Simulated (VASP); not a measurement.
# Zr2NbN3 (P6/mmm) in VASP: a series of runs

Runs on Zr2NbN3. Level: PBE. Tasks: single point, relaxation of cell and atoms.

Everything below comes from runs of VASP 6.6.1. Logs are shortened: lines on timing, memory, paths and dates and some standing lists are left out, and cuts for length are marked.

**1. The cell of the first run**

It takes space group P6/mmm (No. 191, hexagonal). Conventional cell: a = 5.367 Å, b = 5.367 Å, c = 3.094 Å, α = 90.00°, β = 90.00°, γ = 120.00°. Zr (site symmetry -6m2) has 6 N at 2.19 Å within 2.9 Å. Nb (site symmetry 6/mmm) has 6 N at 2.68 Å and 2 Nb at 3.09 Å and 12 Zr at 3.46 Å within 3.5 Å. N (site symmetry mmm) has 4 Zr at 2.19 Å and 4 N at 2.68 Å and 2 Nb at 2.68 Å within 2.9 Å.

The cell was generated, and may not be a known phase.

**2. Single point, PBE**

The input, INCAR:

```
ALGO = Normal ; EDIFF = 1E-7
ENCUT = 520 ; GGA = PE
ISIF = 2 ; ISMEAR = 0
LASPH = True ; LCHARG = False
LREAL = False ; LWAVE = False
NBANDS = 35 ; NELM = 100
PREC = Accurate ; SIGMA = 0.1
```

The input, KPOINTS:

```
k-points
0
Gamma
  6 6 4
```

The input, POSCAR:

```
Zr2NbN3
1.0
    5.3669653672     -0.0000000037      0.0000000000
   -2.6834826804      4.6479283511      0.0000000000
    0.0000000000      0.0000000000      3.0935459138
Zr Nb N
2 1 3
Direct
    0.3333333333      0.6666666667      0.2951938306
    0.6666666667      0.3333333333      0.2951938306
    0.0000000000      0.0000000000      0.7952048595
    0.5000000000      0.0000000000      0.7952000264
    0.0000000000      0.5000000000      0.7952000264
    0.5000000000      0.5000000000      0.7952000264
```

Potentials or basis: VASP PAW PBE potentials, release 64 (Zr_sv, Nb_sv, N).

Command:

```
> cat potpaw_PBE.64/Zr_sv/POTCAR potpaw_PBE.64/Nb_sv/POTCAR potpaw_PBE.64/N/POTCAR > POTCAR
> mpirun -np 1 vasp_std > vasp.out
```

OUTCAR:

```text
EDIFF = 1E-7
   ENCUT = 520
   GGA = PE
   ISIF = 2
   ISMEAR = 0
   LASPH = True
   LREAL = False
   NELM = 100
   PREC = Accurate

 ion  position               nearest neighbor table
   1  0.333  0.667  0.295-   5 2.19   4 2.19   6 2.19   5 2.19   4 2.19   6 2.19   2 3.10   2 3.10
                             2 3.10   3 3.46   3 3.46   3 3.46   3 3.46   3 3.46   3 3.46
   2  0.667  0.333  0.295-   5 2.19   4 2.19   6 2.19   5 2.19   4 2.19   6 2.19   1 3.10   1 3.10
                             1 3.10   3 3.46   3 3.46   3 3.46   3 3.46   3 3.46   3 3.46
   3  0.000  0.000  0.795-   1 3.46   2 3.46   2 3.46   1 3.46   2 3.46   1 3.46   1 3.46   2 3.46
                             2 3.46   1 3.46   1 3.46   2 3.46
   4  0.500  0.000  0.795-   1 2.19   2 2.19   1 2.19   2 2.19
   5  0.000  0.500  0.795-   1 2.19   2 2.19   1 2.19   2 2.19
   6  0.500  0.500  0.795-   1 2.19   2 2.19   1 2.19   2 2.19

  LATTYP: Found a hexagonal cell.
 ALAT       =     5.3669653672
 C/A-ratio  =     0.5764050450

  Lattice vectors:

 A1 = (   5.3669653672,  -0.0000000037,   0.0000000000)
 A2 = (  -2.6834826804,   4.6479283511,   0.0000000000)
 A3 = (   0.0000000000,   0.0000000000,   3.0935459138)

Analysis of symmetry for initial positions (statically):
=====================================================================
 Subroutine PRICEL returns:
 Original cell was already a primitive cell.

 Routine SETGRP: Setting up the symmetry group for a
 hexagonal supercell.

 Subroutine GETGRP returns: Found 12 space group operations
 (whereof 12 operations were pure point group operations)
 out of a pool of 24 trial point group operations.

The static configuration has the point symmetry C_6v.

Analysis of symmetry for dynamics (positions and initial velocities):
=====================================================================
 Subroutine PRICEL returns:
 Original cell was already a primitive cell.

 Routine SETGRP: Setting up the symmetry group for a
 hexagonal supercell.

 Subroutine GETGRP returns: Found 12 space group operations
 (whereof 12 operations were pure point group operations)
 out of a pool of 24 trial point group operations.

The dynamic configuration has the point symmetry C_6v.

 Subroutine INISYM returns: Found 12 space group operations
 (whereof 12 operations are pure point group operations),
 and found     1 'primitive' translations

----------------------------------------------------------------------------------------

                                     Primitive cell

  volume of cell :      77.1693

  direct lattice vectors                    reciprocal lattice vectors
     5.366965367 -0.000000004  0.000000000     0.186325033  0.107574808  0.000000000
    -2.683482680  4.647928351  0.000000000     0.000000000  0.215149616  0.000000000
     0.000000000  0.000000000  3.093545914     0.000000000  0.000000000  0.323253647

  length of vectors
     5.366965367  5.366965367  3.093545914     0.215149616  0.215149616  0.323253647

  position of ions in fractional coordinates (direct lattice)
     0.333333333  0.666666667  0.295193831
     0.666666667  0.333333333  0.295193831
     0.000000000  0.000000000  0.795204859
     0.500000000  0.000000000  0.795200026
     0.000000000  0.500000000  0.795200026
     0.500000000  0.500000000  0.795200026

  ion indices of the primitive-cell ions
   primitive index   ion index
                 1           1
                 2           2
                 3           3
                 4           4
                 5           5
                 6           6

----------------------------------------------------------------------------------------

 KPOINTS: k-points

Automatic generation of k-mesh.
 Grid dimensions read from file:
 generate k-points for:    6    6    4

 Generating k-lattice:

  Cartesian coordinates                     Fractional coordinates (reciprocal lattice)
     0.031054172  0.017929135  0.000000000     0.166666667 -0.000000000  0.000000000
     0.000000000  0.035858269  0.000000000     0.000000000  0.166666667  0.000000000
     0.000000000  0.000000000  0.080813412     0.000000000  0.000000000  0.250000000

  Length of vectors
     0.035858269  0.035858269  0.080813412

  Shift w.r.t. Gamma in fractional coordinates (k-lattice)
     0.000000000  0.000000000  0.000000000

 Subroutine IBZKPT returns following result:
 ===========================================

 Found     21 irreducible k-points:

 Following reciprocal coordinates:
            Coordinates               Weight
  0.000000  0.000000  0.000000      1.000000
  0.166667  0.000000  0.000000      6.000000
  0.333333 -0.000000  0.000000      6.000000
  0.500000 -0.000000  0.000000      3.000000
  0.166667  0.166667  0.000000      6.000000
  0.333333  0.166667  0.000000     12.000000
[... 13 lines left out ...]
  0.333333  0.166667  0.500000     12.000000
  0.333333  0.333333  0.500000      2.000000
[... 55 lines left out ...]
   NGX = 19   NGY = 19   NGZ = 11

 number of electron      52.0000006 magnetization

 Free energy of the ion-electron system (eV)
  ---------------------------------------------------
  ext. energy  EPLUGINS =         0.00000000
  ---------------------------------------------------
  free energy    TOTEN  =       -58.20235247 eV

  energy without entropy =      -58.18359632  energy(sigma->0) =      -58.19297439

 E-fermi :   9.9960     XC(G=0): -12.1556

 val. band max:        9.9772051613   @ k =   0.3333  -0.0000   0.0000
 cond. band min:      10.0030137835   @ k =   0.1667   0.0000   0.2500
 fundamental gap:      0.0258086221
 Fermi energy:         9.9960382740

 k-point     1 :       0.0000    0.0000    0.0000
  band No.  band energies     occupation
      1     -45.7719      2.00000
      2     -38.4748      2.00000
      3     -38.3500      2.00000
      4     -21.9428      2.00000
      5     -21.9428      2.00000
      6     -21.1584      2.00000
[... 27 lines left out ...]
     34      14.0714      0.00000
     35      14.1949      0.00000

 k-point     2 :       0.1667    0.0000    0.0000
  band No.  band energies     occupation
      1     -45.7719      2.00000
      2     -38.4675      2.00000
      3     -38.3575      2.00000
      4     -21.9435      2.00000
      5     -21.9430      2.00000
      6     -21.1583      2.00000
[... 27 lines left out ...]
     34      14.0256      0.00000
     35      14.3269      0.00000

 k-point     3 :       0.3333   -0.0000    0.0000
  band No.  band energies     occupation
      1     -45.7719      2.00000
      2     -38.4488      2.00000
      3     -38.3767      2.00000
      4     -21.9448      2.00000
      5     -21.9432      2.00000
      6     -21.1581      2.00000
[... 27 lines left out ...]
     34      14.2628      0.00000
     35      14.6224      0.00000

 k-point     4 :       0.5000   -0.0000    0.0000
  band No.  band energies     occupation
      1     -45.7719      2.00000
      2     -38.4338      2.00000
      3     -38.3920      2.00000
      4     -21.9455      2.00000
      5     -21.9432      2.00000
      6     -21.1580      2.00000
[... 27 lines left out ...]
     34      13.8641      0.00000
     35      14.5222      0.00000

 k-point     5 :       0.1667    0.1667    0.0000
  band No.  band energies     occupation
      1     -45.7719      2.00000
      2     -38.4543      2.00000
      3     -38.3711      2.00000
      4     -21.9443      2.00000
      5     -21.9433      2.00000
      6     -21.1581      2.00000
[... 524 lines left out ...]
 k-point    19 :       0.1667    0.1667    0.5000
  band No.  band energies     occupation
      1     -45.7343      2.00000
      2     -38.3659      2.00000
      3     -38.2874      2.00000
      4     -21.8993      2.00000
      5     -21.8968      2.00000
      6     -21.5743      2.00000
[... 27 lines left out ...]
     34      15.1250      0.00000
     35      15.5367      0.00000

 k-point    20 :       0.3333    0.1667    0.5000
  band No.  band energies     occupation
      1     -45.7343      2.00000
      2     -38.3464      2.00000
      3     -38.3071      2.00000
      4     -21.9010      2.00000
      5     -21.8977      2.00000
      6     -21.5751      2.00000
[... 27 lines left out ...]
     34      14.9373      0.00000
     35      15.2053      0.00000

 k-point    21 :       0.3333    0.3333    0.5000
  band No.  band energies     occupation
      1     -45.7343      2.00000
      2     -38.3268      2.00000
      3     -38.3268      2.00000
      4     -21.8998      2.00000
      5     -21.8998      2.00000
      6     -21.5755      2.00000
[... 27 lines left out ...]
     34      15.0215      0.00000
     35      15.0215      0.00000

------------------------ aborting loop because EDIFF is reached ----------------------------------------

  FORCE on cell =-STRESS in cart. coord.  units (eV):
  Direction    XX          YY          ZZ          XY          YZ          ZX
  --------------------------------------------------------------------------------------
  -------------------------------------------------------------------------------------
  Total        0.0572889      0.0572889      0.0716897     -0.0000000      0.0000000      0.0000000
  in kB        1.1894222      1.1894222      1.4884106     -0.0000000      0.0000000      0.0000000
  external PRESSURE =       1.2890850 kB  Pullay stress =       0.0000000 kB

 VOLUME and BASIS-vectors are now :
 -----------------------------------------------------------------------------
  energy-cutoff  :      520.00
  volume of cell :       77.17
      direct lattice vectors                 reciprocal lattice vectors
     5.366965367 -0.000000004  0.000000000     0.186325033  0.107574808  0.000000000
    -2.683482680  4.647928351  0.000000000     0.000000000  0.215149616  0.000000000
     0.000000000  0.000000000  3.093545914     0.000000000  0.000000000  0.323253647

 POSITION                                       TOTAL-FORCE (eV/Angst)
 -----------------------------------------------------------------------------------
      0.00000      3.09862      0.91320        -0.000000      0.000000      0.000305
      2.68348      1.54931      0.91320         0.000000     -0.000000      0.000305
      0.00000      0.00000      2.46000         0.000000     -0.000000     -0.000059
      2.68348     -0.00000      2.45999         0.000000     -0.000000     -0.000183
     -1.34174      2.32396      2.45999         0.000000     -0.000000     -0.000183
      1.34174      2.32396      2.45999         0.000000     -0.000000     -0.000183
 -----------------------------------------------------------------------------------
    total drift:                                0.000000      0.000000      0.000060

  FREE ENERGIE OF THE ION-ELECTRON SYSTEM (eV)
  ---------------------------------------------------
  free  energy   TOTEN  =       -58.2023524652 eV

  energy  without entropy=      -58.1835963208  energy(sigma->0) =      -58.19297439
```

Wall time 33 s (1 thread of Intel Xeon 6975P-C (Granite Rapids), shared host); peak memory 0.21 GiB.

Results:

| Property | Result |
| --- | --- |
| Free energy | -58.2024 eV |
| Pressure | 0.1 GPa |
| Band gap on the k mesh | zero (bands 26 and 27 overlap by 1.06 eV) |

Levels at points of the mesh, in eV from the Fermi level:
```
           k point  band 22  band 23  band 24  band 25  band 26  band 27  band 28  band 29  band 30  band 31
(0.00, 0.00, 0.00)    -1.48    -1.04    -1.04    -0.96    -0.49    -0.19    -0.19     1.23     1.23     2.56
(0.50, 0.00, 0.00)    -3.43    -2.70    -2.17    -0.94     0.15     0.44     1.67     1.89     2.80     2.97
(0.00, 0.00, 0.50)    -2.23    -2.23    -1.34    -1.34    -0.49     0.68     0.68     2.17     2.38     3.45
(0.50, 0.00, 0.50)    -2.82    -2.63    -1.86    -1.81    -0.41    -0.38     1.15     2.97     3.05     3.69
```

Caveat: the k points lie up to 0.51 Å⁻¹ apart, too coarse for converged energies and pressures of a metal.

**3. Single point, PBE**

This run uses another cell than the first one, of 12.97 Å³/atom.

The input, INCAR:

```
ALGO = Normal
EDIFF = 1E-6
ENCUT = 520
GGA = PE
ISIF = 2
ISMEAR = 0
LASPH = True
LCHARG = False
LREAL = False
LWAVE = False
NBANDS = 35
NELM = 80
PREC = Accurate
SIGMA = 0.1
```

The input, KPOINTS:

```
k-points
0
Gamma
  6 6 6
```

The input, POSCAR:

```
Zr2NbN3
1.0
    5.4294046554      0.0000000000      0.0000000000
   -2.7147023277      4.7020023590      0.0000000000
    0.0000000000      0.0000000000      3.0481935237
Zr Nb N
2 1 3
Direct
    0.3333333333      0.6666666667      0.0000000000
    0.6666666667      0.3333333333      0.0000000000
    0.0000000000      0.0000000000      0.5000000000
    0.5000000000      0.0000000000      0.5000000000
    0.0000000000      0.5000000000      0.5000000000
    0.5000000000      0.5000000000      0.5000000000
```

Potentials or basis: VASP PAW PBE potentials, release 64 (Zr_sv, Nb_sv, N).

Command:

```
> cat potpaw_PBE.64/Zr_sv/POTCAR potpaw_PBE.64/Nb_sv/POTCAR potpaw_PBE.64/N/POTCAR > POTCAR
> mpirun -np 1 vasp_std > vasp.out
```

Wall time 36 s (1 thread of Intel Xeon 6975P-C (Granite Rapids), shared host); peak memory 0.22 GiB.

The run converged. Its results:

```yaml
Free_energy: -58.4088 eV
Pressure: 0.0 GPa
Band_gap_on_the_k_mesh: zero (bands 26 and 27 overlap by 0.94 eV)
```

Stress tensor (GPa, compression positive):
```
-0.08  0.00  0.00
 0.00 -0.08  0.00
 0.00  0.00  0.16
```

Levels at points of the mesh, in eV from the Fermi level:
| k point | band 24 | band 25 | band 26 | band 27 | band 28 | band 29 |
| --- | --- | --- | --- | --- | --- | --- |
| (0.00, 0.00, 0.00) | -1.33 | -1.20 | -0.84 | -0.40 | -0.40 | 1.20 |
| (0.50, 0.00, 0.00) | -2.46 | -1.25 | -0.11 | 0.27 | 1.57 | 1.76 |
| (0.00, 0.00, 0.50) | -1.63 | -1.63 | -0.69 | 0.51 | 0.51 | 1.92 |
| (0.50, 0.00, 0.50) | -2.07 | -2.03 | -0.72 | -0.43 | 0.97 | 2.67 |

**4. Relaxation of cell and atoms, PBE**

The input, INCAR:

```
SYSTEM = Zr2NbN3
PREC = Accurate
ENCUT = 600
EDIFF = 1E-7
ISMEAR = 0
SIGMA = 0.1
LREAL = .False.
LASPH = .True.
NELM = 100
ALGO = Normal
ISIF = 3
LWAVE = .False.
LCHARG = .False.
GGA = PE
IBRION = 2
NSW = 90
EDIFFG = -0.04
```

The input, KPOINTS:

```
Automatic mesh
0
Gamma
  6 6 6
  0 0 0
```

POSCAR, as its differences from that of step 3:

```diff
@@ -2,5 +2,5 @@
 1.0
-    5.4294046554      0.0000000000      0.0000000000
-   -2.7147023277      4.7020023590      0.0000000000
-    0.0000000000      0.0000000000      3.0481935237
+    5.3669653672      0.0000000000      0.0000000000
+   -2.6834826836      4.6479283493      0.0000000000
+    0.0000000000      0.0000000000      3.0935459138
 Zr Nb N
```

Command:

```
> cat potpaw_PBE.64/Zr_sv/POTCAR potpaw_PBE.64/Nb_sv/POTCAR potpaw_PBE.64/N/POTCAR > POTCAR
> mpirun -np 1 vasp_std > vasp.out
```

It took 3.6 min on 1 thread of Intel Xeon 6975P-C (Granite Rapids), shared host; peak memory 0.3 GiB.

The run converged. Its results:

```yaml
Free_energy: -58.4128 eV
Relaxed_volume: 12.96 Å³/atom
Relaxed_cell: a = 5.427 Å, b = 5.427 Å, c = 3.049 Å, α = 90.00°, β = 90.00°, γ = 120.00°
Space_group_after_relaxing_to_0.1_Å: P6/mmm (No. 191)
Energy_gained_by_relaxing: 5.6 meV/atom
Ionic_steps: 5
Pressure_after_relaxing: 0.0 GPa
Band_gap_on_the_k_mesh: zero (bands 26 and 27 overlap by 0.95 eV)
```

The path:
```csv
step,energy change (eV),largest force (eV/Å),pressure (GPa),volume (Å³)
1,0.0000,0.0000,-0.06,77.17
2,-0.0253,0.0000,2.44,77.09
3,-0.0300,0.0000,1.70,77.12
4,-0.0286,0.0000,-1.96,78.56
5,-0.0335,0.0000,0.00,77.77
```

Final structure:
```
Zr Nb N
1.0
     5.42681    0.00000    0.00000
    -2.71341    4.69976    0.00000
     0.00000    0.00000    3.04918
Zr Nb N
2 1 3
Direct
  0.33333 0.66667 0.00000
  0.66667 0.33333 0.00000
  0.00000 0.00000 0.50000
  0.50000 0.00000 0.50000
  0.00000 0.50000 0.50000
  0.50000 0.50000 0.50000
```

Levels at points of the mesh, in eV from the Fermi level:
| k point | band 23 | band 24 | band 25 | band 26 | band 27 | band 28 | band 29 | band 30 |
| --- | --- | --- | --- | --- | --- | --- | --- | --- |
| (0.00, 0.00, 0.00) | -1.33 | -1.33 | -1.20 | -0.84 | -0.40 | -0.40 | 1.19 | 1.19 |
| (0.50, 0.00, 0.00) | -2.70 | -2.46 | -1.24 | -0.11 | 0.27 | 1.56 | 1.75 | 2.48 |
| (0.00, 0.00, 0.50) | -2.41 | -1.63 | -1.63 | -0.69 | 0.51 | 0.51 | 1.92 | 2.42 |
| (0.50, 0.00, 0.50) | -2.76 | -2.07 | -2.03 | -0.72 | -0.44 | 0.97 | 2.68 | 2.89 |

**5. Single point, PBE**

This run uses another cell than the first one, of 12.93 Å³/atom.

The input, INCAR:

```
SYSTEM = Zr2NbN3
ALGO = Normal
EDIFF = 1E-7
ENCUT = 520
GGA = PE
ISIF = 2
ISMEAR = 0
LASPH = .True.
LCHARG = .True.
LELF = .True.
LREAL = .False.
LVHAR = .True.
LWAVE = .False.
NBANDS = 35
NELM = 100
PREC = Accurate
SIGMA = 0.1
```

The input, KPOINTS:

```
k-points
0
Gamma
  12 12 12
  0 0 0
```

POSCAR, as its differences from that of step 4:

```diff
@@ -2,5 +2,5 @@
 1.0
-    5.3669653672      0.0000000000      0.0000000000
-   -2.6834826836      4.6479283493      0.0000000000
-    0.0000000000      0.0000000000      3.0935459138
+    5.4095880900      0.0000000000      0.0000000000
+   -2.7047940450      4.6848407099      0.0000000000
+    0.0000000000      0.0000000000      3.0605466463
 Zr Nb N
```

Command:

```
> cat potpaw_PBE.64/Zr_sv/POTCAR potpaw_PBE.64/Nb_sv/POTCAR potpaw_PBE.64/N/POTCAR > POTCAR
> mpirun -np 1 vasp_std > vasp.out
```

It took 2.8 min on 1 thread of Intel Xeon 6975P-C (Granite Rapids), shared host; peak memory 0.43 GiB.

It converged, with:

```
Free energy            : -58.3846 eV
Pressure               : 0.1 GPa
Band gap on the k mesh : zero (bands 26 and 27 overlap by 0.99 eV)
```

Stress tensor (GPa, compression positive):
```
0.04 0.00 0.00
0.00 0.04 0.00
0.00 0.00 0.26
```

Levels at points of the mesh, in eV from the Fermi level:
```
           k point  band 22  band 23  band 24  band 25  band 26  band 27  band 28  band 29  band 30  band 31
(0.00, 0.00, 0.00)    -1.50    -1.25    -1.25    -1.14    -0.72    -0.34    -0.34     1.22     1.22     2.25
(0.50, 0.00, 0.00)    -3.42    -2.70    -2.35    -1.16    -0.03     0.32     1.61     1.81     2.57     2.89
(0.00, 0.00, 0.50)    -2.35    -2.35    -1.55    -1.55    -0.64     0.56     0.56     2.01     2.43     3.29
(0.50, 0.00, 0.50)    -2.93    -2.72    -2.00    -1.98    -0.62    -0.41     1.02     2.76     2.94     3.56
```

**6. Overview**

| task | cell | k mesh | cutoff (eV) | gap on the mesh (eV) | pressure (GPa) |
| --- | --- | --- | --- | --- | --- |
| single point | a = 5.367, b = 5.367, c = 3.094 Å, angles 90.0, 90.0, 120.0°, 6 atoms | 6 × 6 × 4 | 520 | none | 0.1 |
| single point | a = 5.429, b = 5.429, c = 3.048 Å, angles 90.0, 90.0, 120.0°, 6 atoms | 6 × 6 × 6 | 520 | none | 0.0 |
| relaxation of cell and atoms | relaxed from a = 5.367, b = 5.367, c = 3.094 Å, angles 90.0, 90.0, 120.0°, 6 atoms | 6 × 6 × 6 | 600 | none | 0.0 |
| single point | a = 5.410, b = 5.410, c = 3.061 Å, angles 90.0, 90.0, 120.0°, 6 atoms | 12 × 12 × 12 | 520 | none | 0.1 |

Alike in all rows: level PBE; potentials or basis VASP PAW PBE potentials, release 64 (Zr_sv, Nb_sv, N); no spin polarisation; smearing gaussian 0.1 eV.

Caveats: some runs use coarse meshes.

Absolute energies hang on the potentials; compare differences alone.

The gap in the log of VASP goes by the Fermi energy; the results here count the filled bands.